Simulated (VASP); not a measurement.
Input of a VASP 6.6.1 run:

Contents of INCAR:

```
SYSTEM = In
PREC = Accurate
ENCUT = 520
EDIFF = 1E-8
ISMEAR = -1
SIGMA = 0.05
LREAL = .FALSE.
LASPH = .TRUE.
NELM = 80
ALGO = Normal
ISIF = 2
LWAVE = .FALSE.
LCHARG = .FALSE.
GGA = PS
LEFG = .TRUE.
NBANDS = 12
```

Contents of KPOINTS:

```
Automatic mesh
0
G
  15 15 15
  0 0 0
```

The input POSCAR:

```
In
1.0
    0.0000000000      2.3956139017      2.3956139017
    2.3956139017      0.0000000000      2.3956139017
    2.3956139017      2.3956139017      0.0000000000
In
1
Direct
    0.0000000000      0.0000000000      0.0000000000
```

Potentials or basis: VASP PAW PBE potentials, release 64 (In_d).

The run is started by

```bash
$ cat potpaw_PBE.64/In_d/POTCAR > POTCAR
$ mpirun -np 1 vasp_std > vasp.out
```

**Question.** Estimate the pressure.

**Answer.** -2.7 GPa.

Caveat: without QUAD_EFG the Cq values of the log hold for a quadrupole moment of 1 mb, not for the nuclei; the PAW data sets were made with another functional, which shifts forces and pressure a little.

Cost: the VASP run behind this took 15 s of wall time on one MPI rank of Intel Xeon 6975P-C (Granite Rapids). The host was shared with other jobs.
